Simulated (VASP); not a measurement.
Input of a VASP 6.6.1 run:

The input INCAR:

```
  ALGO = Normal
  EDIFF = 1E-6
  ENCUT = 600
  GGA = PS
  GGA_COMPAT = False
  ISIF = 2
  ISMEAR = -1
  LASPH = True
  LCHARG = False
  LREAL = False
  LWAVE = False
  NBANDS = 33
  NELM = 120
  PREC = Accurate
  SIGMA = 0.0227
```

File KPOINTS:

```
k-points
0
Gamma
  11 11 11
```

The input POSCAR:

```
Mo2PtO2
1.0
    0.0000000000      3.1145400000      0.0000000000
    3.1145400000      0.0000000000      0.0000000000
    1.5572700000      1.5572700000     -5.5513500000
Pt O Mo
1 2 2
Direct
    0.0000000000      0.0000000000      0.0000000000
    0.1399000000      0.1399000000      0.7202000000
    0.8601000000      0.8601000000      0.2798000000
    0.3302000000      0.3302000000      0.3396000000
    0.6698000000      0.6698000000      0.6604000000
```

Potentials or basis: VASP PAW PBE potentials, release 64 (Pt, O, Mo_sv).

Run with:

```console
$ cat potpaw_PBE.64/Pt/POTCAR potpaw_PBE.64/O/POTCAR potpaw_PBE.64/Mo_sv/POTCAR > POTCAR
$ mpirun -np 1 vasp_std > vasp.out
```

Question: What does it give for the largest force?

Answer: 24.347 eV/Å.

Question: Predict the band gap on the k mesh.

Answer: Zero (bands 25 and 26 overlap by 1.80 eV).

Question: Predict the pressure.

Answer: 93.3 GPa.

Forces on the atoms (eV/Å):
```
Pt    0.000   0.000   0.000
O     0.000   0.000  24.347
O     0.000   0.000 -24.347
Mo    0.000   0.000  -1.164
Mo    0.000   0.000   1.164
```

Caveat: the stress differs along the axes, from 11 to 258 GPa; the PAW data sets were made with another functional, which shifts forces and pressure a little; spin-orbit coupling is left out, which moves the levels of the heavy elements.

Cost: the PBEsol single point behind this (5 atoms in its input) needed 7.1 min on one MPI rank of Intel Xeon (Emerald Rapids). The host was shared with other jobs, which can slow a run.
